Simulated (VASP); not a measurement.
A run of VASP 6.6.1:

File INCAR:

```
PREC = Accurate ; ENCUT = 600
EDIFF = 1E-6 ; ISMEAR = 0
SIGMA = 0.1 ; LREAL = False
LASPH = True ; NELM = 200
ALGO = Normal ; ISIF = 2
LWAVE = False ; LCHARG = False
ISPIN = 2 ; MAGMOM = 7 0 0 0 0 0 0 0
LORBIT = 11 ; LMAXMIX = 6
GGA = PE ; NBANDS = 40
GGA_COMPAT = False
```

File KPOINTS:

```
Automatic mesh
0
Gamma
  4 4 2
```

POSCAR

```
EuAl4Si2Rh
1.0
    4.1898741300      0.0000000000      0.0000000000
    0.0000000000      4.1898741300      0.0000000000
    0.0000000000      0.0000000000      8.3165389400
Eu Al Si Rh
1 4 2 1
Direct
    0.0000000000      0.0000000000      0.5000000000
    0.0000000000      0.5000000000      0.1680000000
    0.5000000000      0.0000000000      0.1680000000
    0.0000000000      0.5000000000      0.8320000000
    0.5000000000      0.0000000000      0.8320000000
    0.5000000000      0.5000000000      0.3574000000
    0.5000000000      0.5000000000      0.6426000000
    0.0000000000      0.0000000000      0.0000000000
```

Potentials or basis: VASP PAW PBE potentials, release 64 (Eu, Al, Si, Rh_pv).

Run with:

```sh
$ cat potpaw_PBE.64/Eu/POTCAR potpaw_PBE.64/Al/POTCAR potpaw_PBE.64/Si/POTCAR potpaw_PBE.64/Rh_pv/POTCAR > POTCAR
$ mpirun -np 1 vasp_std > vasp.out
```

Hardware: 1 thread of Intel Xeon 8481C (shared host).

Q: How long does it take, and how much memory?

A: It took 7.4 min on 1 thread of Intel Xeon 8481C, with other jobs on the host, peak memory 0.46 GiB. Counts: scf iterations 23, k points 12.
